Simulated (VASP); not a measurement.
## Tb4S: relaxation of cell and atoms with PBE

Tb4S:

```
Tb S
1.0
    -3.30640    3.30640    3.30640
     3.30640   -3.30640    3.30640
     3.30640    3.30640   -3.30640
Tb S
4 1
Direct
  0.00000 0.00000 0.50000
  0.50000 0.00000 0.00000
  0.00000 0.50000 0.00000
  0.50000 0.50000 0.50000
  0.00000 0.00000 0.00000
```

The cell was built from a structure type or drawn by symmetry, and may not be a known phase.

```yaml
Program: VASP 6.6.1
Task: relaxation of cell and atoms
Functional: PBE
Potentials_or_basis: VASP PAW PBE potentials, release 64 (Tb_3, S), 4f in core
Cutoff: 500 eV
k_mesh: 8 × 8 × 8
Occupations: gaussian, width 0.1 eV
Spin: no spin polarisation
Dipole_correction: no
Mended: yes
Further_INCAR_settings: ALGO = Normal; EDIFF = 1e-07; IBRION = 2; EDIFFG = -0.01; NSW = 100; ISIF = 3
```

```yaml
Relaxed_volume: 28.83 Å³/atom
Relaxed_cell: a = 5.721 Å, b = 5.721 Å, c = 5.721 Å, α = 109.47°, β = 109.47°, γ = 109.47°
Space_group_after_relaxing_to_0.1_Å: Im-3m (No. 229)
Energy_gained_by_relaxing: 0.0 meV/atom
Ionic_steps: 2
Pressure_after_relaxing: 0.0 GPa
Band_gap_on_the_k_mesh: zero (bands 21 and 22 overlap by 0.90 eV)
```

Step by step:
```csv
step,energy change (eV),largest force (eV/Å),pressure (GPa),volume (Å³)
1,0.0000,0.0000,-0.12,144.59
2,-0.0001,0.0000,0.02,144.15
```

Final structure:
```
Tb S
1.0
    -3.30309    3.30309    3.30309
     3.30309   -3.30309    3.30309
     3.30309    3.30309   -3.30309
Tb S
4 1
Cartesian
  1.6515 1.6515 -1.6515
  -1.6515 1.6515 1.6515
  4.9546 1.6515 -1.6515
  1.6515 1.6515 1.6515
  0.0000 6.6062 0.0000
```

Levels at points of the mesh, in eV from the Fermi level:
| k point | band 17 | band 18 | band 19 | band 20 | band 21 | band 22 | band 23 | band 24 | band 25 |
| --- | --- | --- | --- | --- | --- | --- | --- | --- | --- |
| (0.00, 0.00, 0.00) | -3.80 | -2.11 | -2.11 | -0.88 | -0.88 | -0.43 | -0.43 | -0.43 | 2.57 |
| (0.50, 0.00, 0.00) | -1.72 | -1.69 | -0.67 | -0.31 | 0.15 | 0.27 | 0.54 | 1.07 | 1.73 |
| (0.50, 0.50, 0.50) | -1.20 | -1.20 | -1.20 | -0.04 | -0.04 | -0.04 | 0.20 | 0.20 | 1.39 |

It took 63 s on 1 thread of Intel(R) Xeon(R) 6975P-C (Granite Rapids), on a shared host, peak memory 0.31 GiB.

Caveat: spin-orbit coupling is left out, which moves the levels of the heavy elements; the 4f electrons are frozen in the core, so they carry no moment and show no levels; the run has no spin polarisation. Spin polarisation is off, so any magnetic state and its effect on volume and gap are missing.
